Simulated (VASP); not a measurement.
Set up this calculation in VASP 6.6.1, as the native input.

* Task: single point
* Functional: PBE
* Potentials or basis: VASP PAW PBE potentials, release 64 (Sr_sv, Te)
* Cutoff: 500 eV
* k mesh: 4 × 4 × 4
* Occupations: gaussian, width 0.01 eV
* Spin: no spin polarisation
* Dipole correction: no
* Further INCAR settings: ALGO = Normal; EDIFF = 1e-06; NBANDS = 15

The structure of SrTe lies in POSCAR:

```
SrTe
1.0
    0.0000000000      3.7248317977      3.7248317977
    3.7248317977      0.0000000000      3.7248317977
    3.7248317977      3.7248317977      0.0000000000
Sr Te
1 1
Direct
    0.0000000000      0.0000000000      0.0000000000
    0.2500000000      0.2500000000      0.2500000000
```

These files were run (other wordings do the same):

INCAR

```
SYSTEM = SrTe
PREC = Accurate
ENCUT = 500
EDIFF = 1E-6
ISMEAR = 0
SIGMA = 0.01
LREAL = .False.
LASPH = .True.
NELM = 120
ALGO = Normal
ISIF = 2
LWAVE = .False.
LCHARG = .False.
GGA = PE
NBANDS = 15
GGA_COMPAT = .False.
```

KPOINTS

```
regular mesh
0
Gamma
  4 4 4
  0 0 0
```

Potentials or basis: VASP PAW PBE potentials, release 64 (Sr_sv, Te).

Command:

```bash
$ cat potpaw_PBE.64/Sr_sv/POTCAR potpaw_PBE.64/Te/POTCAR > POTCAR
$ mpirun -np 1 vasp_std > vasp.out
```

Results of the run:

```json
{
  "Pressure": "0.2 GPa",
  "Band gap on the k mesh": "2.77 eV, indirect (least direct gap 2.91 eV)"
}
```

Caveat: spin-orbit coupling is left out, which moves the levels of the heavy elements.

Wall time 19 s on 1 thread of Intel(R) Xeon(R) Platinum 8488C (Sapphire Rapids) (shared host), peak memory 0.23 GiB.
